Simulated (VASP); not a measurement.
# TaAl5B (P-3m1) in VASP: a series of runs, part 2 of 2

VASP 6.6.1. Earlier steps stand in the parts before.

**4. Single point, PBE**

Contents of INCAR:

```
SYSTEM = TaAl5B
PREC = Accurate
ENCUT = 520
EDIFF = 1E-7
ISMEAR = 0
SIGMA = 0.1
LREAL = .False.
LASPH = .True.
NELM = 100
ALGO = Fast
ISIF = 2
LWAVE = .False.
LCHARG = .False.
GGA = PE
NBANDS = 42
```

Contents of KPOINTS:

```
regular mesh
0
Gamma
  12 12 2
  0 0 0
```

Contents of POSCAR:

```
TaAl5B
1.0
    2.9728733698      0.0000000000      0.0000000000
   -1.4864366849      2.5745838604      0.0000000000
    0.0000000000      0.0000000000     28.3460909729
Ta Al B
2 10 2
Direct
    0.0000000000      0.0000000000      0.4395145956
    0.0000000000      0.0000000000      0.5604854044
    0.6666666667      0.3333333333      0.2794467885
    0.0000000000      0.0000000000      0.2007812310
    0.3333333333      0.6666666667      0.1204936463
    0.6666666667      0.3333333333      0.0404228346
    0.3333333333      0.6666666667      0.9595771654
    0.6666666667      0.3333333333      0.6400265119
    0.3333333333      0.6666666667      0.3599734881
    0.0000000000      0.0000000000      0.7992187690
    0.6666666667      0.3333333333      0.8795063537
    0.3333333333      0.6666666667      0.7205532115
    0.3333333333      0.6666666667      0.5000925178
    0.6666666667      0.3333333333      0.4999074822
```

Potentials or basis: VASP PAW PBE potentials, release 64 (Ta_pv, Al, B).

Run with:

```
> cat potpaw_PBE.64/Ta_pv/POTCAR potpaw_PBE.64/Al/POTCAR potpaw_PBE.64/B/POTCAR > POTCAR
> mpirun -np 1 vasp_std > vasp.out
```

OUTCAR:

```text
SYSTEM = TaAl5B
   PREC = Accurate
   ENCUT = 520
   EDIFF = 1E-7
   ISMEAR = 0
   LREAL = .False.
   LASPH = .True.
   NELM = 100
   ISIF = 2
   GGA = PE

 ion  position               nearest neighbor table
   1  0.000  0.000  0.440-  14 2.42  14 2.42  14 2.42  13 2.43  13 2.43  13 2.43   9 2.83   9 2.83
                             9 2.83   2 3.43
   2  0.000  0.000  0.560-  13 2.42  13 2.42  13 2.42  14 2.43  14 2.43  14 2.43   8 2.83   8 2.83
                             8 2.83   1 3.43
   3  0.667  0.333  0.279-   4 2.81   4 2.81   4 2.81   9 2.86   9 2.86   9 2.86
   4  0.000  0.000  0.201-   3 2.81   3 2.81   3 2.81   5 2.85   5 2.85   5 2.85
   5  0.333  0.667  0.120-   6 2.85   6 2.85   6 2.85   4 2.85   4 2.85   4 2.85
   6  0.667  0.333  0.040-   5 2.85   5 2.85   5 2.85   7 2.86   7 2.86   7 2.86
   7  0.333  0.667  0.960-  11 2.85  11 2.85  11 2.85   6 2.86   6 2.86   6 2.86
   8  0.667  0.333  0.640-   2 2.83   2 2.83   2 2.83  12 2.86  12 2.86  12 2.86
   9  0.333  0.667  0.360-   1 2.83   1 2.83   1 2.83   3 2.86   3 2.86   3 2.86
  10  0.000  0.000  0.799-  12 2.81  12 2.81  12 2.81  11 2.85  11 2.85  11 2.85
  11  0.667  0.333  0.880-   7 2.85   7 2.85   7 2.85  10 2.85  10 2.85  10 2.85
[... 1286 lines left out ...]
  Direction    XX          YY          ZZ          XY          YZ          ZX
  --------------------------------------------------------------------------------------
  -------------------------------------------------------------------------------------
  Total        0.0640946      0.0640946      0.0940899      0.0000000      0.0000000     -0.0000000
  in kB        0.4733209      0.4733209      0.6948274      0.0000000      0.0000000     -0.0000000
  external PRESSURE =       0.5471564 kB  Pullay stress =       0.0000000 kB

 VOLUME and BASIS-vectors are now :
 -----------------------------------------------------------------------------
  energy-cutoff  :      520.00
  volume of cell :      216.96
      direct lattice vectors                 reciprocal lattice vectors
     2.972873370  0.000000000  0.000000000     0.336374906  0.194206142  0.000000000
    -1.486436685  2.574583860  0.000000000     0.000000000  0.388412285  0.000000000
     0.000000000  0.000000000 28.346090973     0.000000000  0.000000000  0.035278233

 POSITION                                       TOTAL-FORCE (eV/Angst)
 -----------------------------------------------------------------------------------
      0.00000      0.00000     12.45852        -0.000000      0.000000     -0.034327
      0.00000      0.00000     15.88757        -0.000000      0.000000      0.034327
      1.48644      0.85819      7.92122        -0.000000      0.000000      0.000895
      0.00000      0.00000      5.69136        -0.000000     -0.000000      0.000201
     -0.00000      1.71639      3.41552        -0.000000      0.000000      0.000445
      1.48644      0.85819      1.14583        -0.000000     -0.000000      0.000008
     -0.00000      1.71639     27.20026         0.000000      0.000000     -0.000008
      1.48644      0.85819     18.14225        -0.000000     -0.000000      0.008442
     -0.00000      1.71639     10.20384         0.000000      0.000000     -0.008442
      0.00000      0.00000     22.65473        -0.000000      0.000000     -0.000201
      1.48644      0.85819     24.93057        -0.000000      0.000000     -0.000445
     -0.00000      1.71639     20.42487        -0.000000     -0.000000     -0.000895
     -0.00000      1.71639     14.17567        -0.000000      0.000000     -0.001328
      1.48644      0.85819     14.17042         0.000000     -0.000000      0.001328
 -----------------------------------------------------------------------------------
    total drift:                               -0.000000      0.000000     -0.000000

  FREE ENERGIE OF THE ION-ELECTRON SYSTEM (eV)
  ---------------------------------------------------
  free  energy   TOTEN  =       -77.0004155680 eV

  energy  without entropy=      -76.9713560239  energy(sigma->0) =      -76.98588580
```

Wall time 8.7 min (1 thread of Intel Xeon Platinum 8488C (Sapphire Rapids), shared host); peak memory 0.52 GiB.

Results:

```
Free energy            : -77.0004 eV
Pressure               : 0.1 GPa
Largest force          : 0.034 eV/Å
Band gap on the k mesh : zero (bands 29 and 30 overlap by 3.34 eV)
```

Forces on the atoms (eV/Å):
```
Ta   0.000  0.000 -0.034
Ta   0.000  0.000  0.034
Al   0.000  0.000  0.001
Al   0.000  0.000  0.000
Al   0.000  0.000  0.000
Al   0.000  0.000  0.000
Al   0.000  0.000  0.000
Al   0.000  0.000  0.008
Al   0.000  0.000 -0.008
Al   0.000  0.000  0.000
Al   0.000  0.000  0.000
Al   0.000  0.000 -0.001
B    0.000  0.000 -0.001
B    0.000  0.000  0.001
```

Caveat: spin-orbit coupling is left out, which moves the levels of the heavy elements.

**5. Overview**

| task | cell | k mesh | cutoff (eV) | smearing | gap on the mesh (eV) | pressure (GPa) | largest force (eV/Å) |
| --- | --- | --- | --- | --- | --- | --- | --- |
| single point | a = 2.959, b = 2.959, c = 28.654 Å, angles 90.0, 90.0, 120.0°, 14 atoms, atomic positions A | 6 × 6 × 1 | 520 | gaussian 0.2 eV | none | 0.1 | 0.04 |
| relaxation of cell and atoms | relaxed from a = 3.100, b = 3.100, c = 25.000 Å, angles 90.0, 90.0, 120.0°, 14 atoms, atomic positions B | 6 × 6 × 1 | 600 | gaussian 0.2 eV | - | -0.1 | 0.04 |
| single point | a = 2.973, b = 2.973, c = 28.346 Å, angles 90.0, 90.0, 120.0°, 14 atoms, atomic positions C | 12 × 12 × 2 | 520 | gaussian 0.1 eV | none | 0.1 | 0.03 |

Alike in all rows: level PBE; potentials or basis VASP PAW PBE potentials, release 64 (Ta_pv, Al, B); no spin polarisation.

Caveats: some runs use coarse meshes; spin-orbit coupling is left out, which moves the levels of the heavy elements; the highest band is partly filled, so the run has too few bands (at least some runs); the relaxation stopped at a loose force limit of 0.08 eV/Å, so its end isn't a converged minimum (at least some runs).

Absolute energies hang on the potentials; compare differences alone.
